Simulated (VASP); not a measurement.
# BN (F-43m) in VASP: a series of runs

BN is run at these levels: PBE; tasks: relaxation of cell and atoms, single point.

Everything below comes from runs of VASP 6.6.1. Logs are shortened: lines on timing, memory, paths and dates and some standing lists are left out, and cuts for length are marked.

## 1. The cell of the first run

Symmetry: F-43m, No. 216, cubic system. Conventional cell: a = 3.856 Å, b = 3.856 Å, c = 3.856 Å, α = 90.00°, β = 90.00°, γ = 90.00°. Within 2.2 Å of B (site symmetry -43m) lie 4 N at 1.67 Å. N (site symmetry -43m) has 4 B at 1.67 Å within 2.2 Å.

## 2. Relaxation of cell and atoms, PBE

The input, INCAR:

```
  PREC = Accurate
  ENCUT = 600
  EDIFF = 1E-6
  ISMEAR = 0
  SIGMA = 0.1
  LREAL = F
  LASPH = T
  NELM = 60
  ALGO = Normal
  ISIF = 3
  LWAVE = F
  LCHARG = F
  GGA = PE
  IBRION = 2
  NSW = 80
  EDIFFG = -0.05
```

The input, KPOINTS:

```
Automatic mesh
0
Gamma
  8 8 8
```

The input, POSCAR:

```
BN
1.0
    0.0000000000      1.9279096136      1.9279096136
    1.9279096136      0.0000000000      1.9279096136
    1.9279096136      1.9279096136      0.0000000000
B N
1 1
Direct
    0.0000000000      0.0000000000      0.0000000000
    0.7500000000      0.7500000000      0.7500000000
```

Potentials or basis: VASP PAW PBE potentials, release 64 (B, N).

Started as:

```bash
> cat potpaw_PBE.64/B/POTCAR potpaw_PBE.64/N/POTCAR > POTCAR
> mpirun -np 1 vasp_std > vasp.out
```

OUTCAR:

```text
PREC = Accurate
   ENCUT = 600
   EDIFF = 1E-6
   ISMEAR = 0
   LREAL = F
   LASPH = T
   NELM = 60
   ISIF = 3
   GGA = PE
   IBRION = 2
   NSW = 80
   EDIFFG = -0.05

 ion  position               nearest neighbor table
   1  0.000  0.000  0.000-   2 1.67   2 1.67   2 1.67   2 1.67
   2  0.750  0.750  0.750-   1 1.67   1 1.67   1 1.67   1 1.67

  LATTYP: Found a face centered cubic cell.
 ALAT       =     3.8558192272

  Lattice vectors:

 A1 = (   0.0000000000,   1.9279096136,   1.9279096136)
 A2 = (   1.9279096136,   0.0000000000,   1.9279096136)
 A3 = (   1.9279096136,   1.9279096136,   0.0000000000)

Analysis of symmetry for initial positions (statically):
=====================================================================
 Subroutine PRICEL returns:
 Original cell was already a primitive cell.

 Routine SETGRP: Setting up the symmetry group for a
 face centered cubic supercell.

 Subroutine GETGRP returns: Found 24 space group operations
 (whereof 24 operations were pure point group operations)
 out of a pool of 48 trial point group operations.

The static configuration has the point symmetry T_d .

Analysis of symmetry for dynamics (positions and initial velocities):
=====================================================================
 Subroutine PRICEL returns:
 Original cell was already a primitive cell.

 Routine SETGRP: Setting up the symmetry group for a
 face centered cubic supercell.

 Subroutine GETGRP returns: Found 24 space group operations
 (whereof 24 operations were pure point group operations)
 out of a pool of 48 trial point group operations.

The dynamic configuration has the point symmetry T_d .

 Subroutine INISYM returns: Found 24 space group operations
 (whereof 24 operations are pure point group operations),
 and found     1 'primitive' translations

----------------------------------------------------------------------------------------

                                     Primitive cell

  volume of cell :      14.3314

  direct lattice vectors                    reciprocal lattice vectors
     0.000000000  1.927909614  1.927909614    -0.259348258  0.259348258  0.259348258
     1.927909614  0.000000000  1.927909614     0.259348258 -0.259348258  0.259348258
     1.927909614  1.927909614  0.000000000     0.259348258  0.259348258 -0.259348258

  length of vectors
     2.726475923  2.726475923  2.726475923     0.449204360  0.449204360  0.449204360

  position of ions in fractional coordinates (direct lattice)
     0.000000000  0.000000000  0.000000000
[... 90 lines left out ...]
   NUPDOWN=      -1.0000    fix difference up-down
   EMIN   =  10.00;   EMAX   =-10.00  energy-range for DOS
   EFERMI =   0.00;   METHOD = LEGACY
   ISMEAR =     0;   SIGMA  =   0.10  broadening in eV -4-tet -1-fermi 0-gaus
   EFERMI_NEDOS =   21; number of points for ismear=-14 and -15
   IALGO  =     38    algorithm
   IMIX   =      4    mixing-type and parameters
     AMIX     =   0.40;   BMIX     =  1.00
     AMIX_MAG =   1.60;   BMIX_MAG =  1.00
  volume/ion in A,a.u.               =       7.17        48.36
  Fermi-wavevector in a.u.,A,eV,Ry     =   1.347953  2.547262 24.721486  1.816978
  Thomas-Fermi vector in A             =   2.475662
   LORBIT       =      0    0 simple, 1 ext, 2 COOP (PROOUT), +10 PAW based schemes
   GGA     = PE    functional components
   LHFCALC =     F    Hartree Fock is set to
   AEXX    =    0.0000 exact exchange contribution
   IVDW    =     0    specifies the selected vdW correction
   LEPSILON=     F    determine dielectric tensor
   LRPA    =     F    only Hartree local field effects (RPA)
 conjugate gradient relaxation of ions
 non-spin polarized calculation
 Gauss-broadening in eV      SIGMA  =   0.10
  energy-cutoff  :      600.00
  volume of cell :       14.33
 maximum number of plane-waves:       531
 NGX is ok and might be reduce to    24
   NGX = 11   NGY = 11   NGZ = 11

--------------------------------------- Ionic step        1  -------------------------------------------

 number of electron       8.0000001 magnetization

 Free energy of the ion-electron system (eV)
  ---------------------------------------------------
  ext. energy  EPLUGINS =         0.00000000
  ---------------------------------------------------
  free energy    TOTEN  =       -17.03012414 eV

  energy without entropy =      -17.03012414  energy(sigma->0) =      -17.03012414

------------------------ aborting loop because EDIFF is reached ----------------------------------------

  FORCE on cell =-STRESS in cart. coord.  units (eV):
  Direction    XX          YY          ZZ          XY          YZ          ZX
  --------------------------------------------------------------------------------------
  -------------------------------------------------------------------------------------
  Total       -4.3860852     -4.3860852     -4.3860852      0.0000000      0.0000000      0.0000000
  in kB     -490.3403587   -490.3403587   -490.3403587      0.0000000      0.0000000      0.0000000
  external PRESSURE =    -490.3403587 kB  Pullay stress =       0.0000000 kB
[... 95 lines left out ...]
--------------------------------------- Ionic step        4  -------------------------------------------

 number of electron       8.0000000 magnetization

 Free energy of the ion-electron system (eV)
  ---------------------------------------------------
  ext. energy  EPLUGINS =         0.00000000
  ---------------------------------------------------
  free energy    TOTEN  =       -17.46113877 eV

  energy without entropy =      -17.46113877  energy(sigma->0) =      -17.46113877

 E-fermi :   7.8043     XC(G=0): -12.7828

 val. band max:        7.3045837269   @ k =   0.0000   0.0000   0.0000
 cond. band min:      11.7549006065   @ k =   0.5000   0.5000   0.0000
 fundamental gap:      4.4503168797
 Fermi energy:         7.8043206728

 k-point     1 :       0.0000    0.0000    0.0000
  band No.  band energies     occupation
      1     -12.8354      2.00000
      2       7.3046      2.00000
      3       7.3046      2.00000
      4       7.3046      2.00000
      5      16.0855      0.00000
      6      16.0855      0.00000
      7      16.0855      0.00000
      8      17.5255      0.00000
[... 243 lines left out ...]
 k-point    24 :      -0.3750    0.2500    0.1250
  band No.  band energies     occupation
      1      -7.9606      2.00000
      2      -2.3249      2.00000
      3       2.5085      2.00000
      4       3.8826      2.00000
      5      16.8620      0.00000
      6      18.4045      0.00000
      7      21.5716      0.00000
      8      22.9743      0.00000

 [... further k-points ...]
[... 5 lines left out ...]
  --------------------------------------------------------------------------------------
  -------------------------------------------------------------------------------------
  Total       -0.0035707     -0.0035707     -0.0035707      0.0000000      0.0000000     -0.0000000
  in kB       -0.4805192     -0.4805192     -0.4805192      0.0000000      0.0000000     -0.0000000
  external PRESSURE =      -0.4805192 kB  Pullay stress =       0.0000000 kB
[... 17 lines left out ...]
  FREE ENERGIE OF THE ION-ELECTRON SYSTEM (eV)
  ---------------------------------------------------
  free  energy   TOTEN  =       -17.4611387663 eV

  energy  without entropy=      -17.4611387663  energy(sigma->0) =      -17.46113877

 reached required accuracy - stopping structural energy minimisation
```

Run time: 11 s. Hardware: 1 thread of Intel Xeon 6975P-C (Granite Rapids), shared host; peak memory 0.13 GiB.

What came out:

```yaml
Free_energy: -17.4611 eV
Relaxed_volume: 5.95 Å³/atom
Relaxed_cell: a = 2.563 Å, b = 2.563 Å, c = 2.563 Å, α = 60.00°, β = 60.00°, γ = 60.00°
Space_group_after_relaxing_to_0.05_Å: F-43m (No. 216)
Energy_gained_by_relaxing: 215.5 meV/atom
Ionic_steps: 4
Pressure_after_relaxing: 0.0 GPa
Band_gap_on_the_k_mesh: 4.45 eV, indirect (least direct gap 8.78 eV)
```

Step by step:
```tsv
step	energy change (eV)	largest force (eV/Å)	pressure (GPa)	volume (Å³)
1	0.0000	0.0000	-49.03	14.33
2	-0.0907	0.0000	73.95	10.25
3	-0.4308	0.0000	-1.45	11.95
4	-0.4310	0.0000	-0.05	11.91
```

Final structure:
```yaml
crystal:
  lattice:
    - [0.00000, 1.81234, 1.81234]
    - [1.81234, 0.00000, 1.81234]
    - [1.81234, 1.81234, 0.00000]
  atoms:
    - { symbol: B, position: [0.00000, 0.00000, 0.00000] }
    - { symbol: N, position: [0.75000, 0.75000, 0.75000] }
```

Caveat: the volume moved by over 15 % at a fixed basis, so the end points are rough.

## 3. Relaxation of cell and atoms, PBE

This run uses another cell than the first one, of 5.95 Å³/atom, 0.831 times its volume.

The input, INCAR:

```
ALGO     = Normal         # electronic algorithm
EDIFF    = 1E-6           # SCF threshold, eV
EDIFFG   = -0.01          # ionic threshold
ENCUT    = 600            # plane-wave cutoff, eV
GGA      = PE             # functional
IBRION   = 2              # ionic algorithm
ISIF     = 3              # what is computed and relaxed
ISMEAR   = 0              # smearing method
LASPH    = T              # aspherical terms in the spheres
LCHARG   = F              # write CHGCAR
LREAL    = F              # projectors in reciprocal space
LWAVE    = F              # write WAVECAR
NELM     = 60             # most SCF steps
NSW      = 80             # ionic steps
PREC     = Accurate       # precision mode
SIGMA    = 0.02           # smearing width, eV
```

The input, KPOINTS:

```
k-points
0
Gamma
  12 12 12
```

The input, POSCAR:

```
BN
1.0
    0.0000000000      1.8123307207      1.8123307207
    1.8123307207      0.0000000000      1.8123307207
    1.8123307207      1.8123307207      0.0000000000
B N
1 1
Direct
    0.0000000000      0.0000000000      0.0000000000
    0.7500000000      0.7500000000      0.7500000000
```

Potentials or basis: VASP PAW PBE potentials, release 64 (B, N).

Started as:

```bash
> cat potpaw_PBE.64/B/POTCAR potpaw_PBE.64/N/POTCAR > POTCAR
> mpirun -np 1 vasp_std > vasp.out
```

Run time: 6.3 s. Hardware: 1 thread of Intel Xeon 6975P-C (Granite Rapids), shared host; peak memory 0.12 GiB.

Results (log left out):

- Free energy: -17.4546 eV
- Pressure after relaxing: 0.0 GPa
- Band gap on the k mesh: 4.45 eV, indirect (least direct gap 8.78 eV)

Final structure:
```
B N
1.0
     0.00000    1.81233    1.81233
     1.81233    0.00000    1.81233
     1.81233    1.81233    0.00000
B N
1 1
Direct
  0.00000 0.00000 0.00000
  0.75000 0.75000 0.75000
```

Levels at points of the mesh, in eV from the valence-band top:
```
           k point  band 2  band 3  band 4  band 5  band 6  band 7
(0.00, 0.00, 0.00)    0.00    0.00    0.00    8.78    8.78    8.78
(0.50, 0.00, 0.00)  -10.62   -1.92   -1.92   10.04   10.66   10.66
(0.50, 0.50, 0.00)   -8.86   -4.86   -4.86    4.45    9.19   17.80
```

Caveat: the relaxation stopped at its first step, so nothing moved. As with any semilocal functional, this PBE gap is likely too small.

## 4. Single point, PBE

This run uses another cell than the first one, of 5.95 Å³/atom, 0.831 times its volume.

The input, INCAR:

```
PREC = Accurate ; ENCUT = 600
EDIFF = 1E-6 ; ISMEAR = 0
SIGMA = 0.02 ; LREAL = F
LASPH = T ; NELM = 120
ALGO = Normal ; ISIF = 2
LWAVE = F ; LCHARG = F
GGA = PE ; NBANDS = 11
GGA_COMPAT = F
```

The input, KPOINTS:

```
regular mesh
0
Gamma
  12 12 12
```

POSCAR is that of step 3.

Started as:

```bash
> cat potpaw_PBE.64/B/POTCAR potpaw_PBE.64/N/POTCAR > POTCAR
> mpirun -np 1 vasp_std > vasp.out
```

It took 16 s on 1 thread of Intel Xeon 8259CL, shared host; peak memory 0.13 GiB.

It converged, with:

```
Free energy            : -17.4546 eV
Pressure               : 0.0 GPa
Band gap on the k mesh : 4.45 eV, indirect (least direct gap 8.78 eV)
```

Levels at points of the mesh, in eV from the valence-band top:
| k point | band 1 | band 2 | band 3 | band 4 | band 5 | band 6 | band 7 | band 8 |
| --- | --- | --- | --- | --- | --- | --- | --- | --- |
| (0.00, 0.00, 0.00) | -20.14 | 0.00 | 0.00 | 0.00 | 8.78 | 8.78 | 8.78 | 10.22 |
| (0.50, 0.00, 0.00) | -15.96 | -10.62 | -1.92 | -1.92 | 10.04 | 10.66 | 10.66 | 15.18 |
| (0.50, 0.50, 0.00) | -14.61 | -8.86 | -4.86 | -4.86 | 4.45 | 9.19 | 17.80 | 17.80 |

## 5. Summary

| task | cell | k mesh | smearing | gap on the mesh (eV) | pressure (GPa) |
| --- | --- | --- | --- | --- | --- |
| relaxation of cell and atoms | relaxed from a = 2.726 Å, angles 60.0°, 2 atoms | 8 × 8 × 8 | gaussian 0.1 eV | 4.45 | 0.0 |
| relaxation of cell and atoms | relaxed from a = 2.563 Å, angles 60.0°, 2 atoms | 12 × 12 × 12 | gaussian 0.02 eV | 4.45 | 0.0 |
| single point | a = 2.563 Å, angles 60.0°, 2 atoms | 12 × 12 × 12 | gaussian 0.02 eV | 4.45 | 0.0 |

Alike in all rows: level PBE; potentials or basis VASP PAW PBE potentials, release 64 (B, N); no spin polarisation; cutoff (eV) 600.

Caveats: the volume moved by over 15 % at a fixed basis, so the end points are rough (some runs); the relaxation stopped at its first step, so nothing moved (some runs).

Total energies depend on the potentials used, so only differences within one code and one set of settings carry meaning.
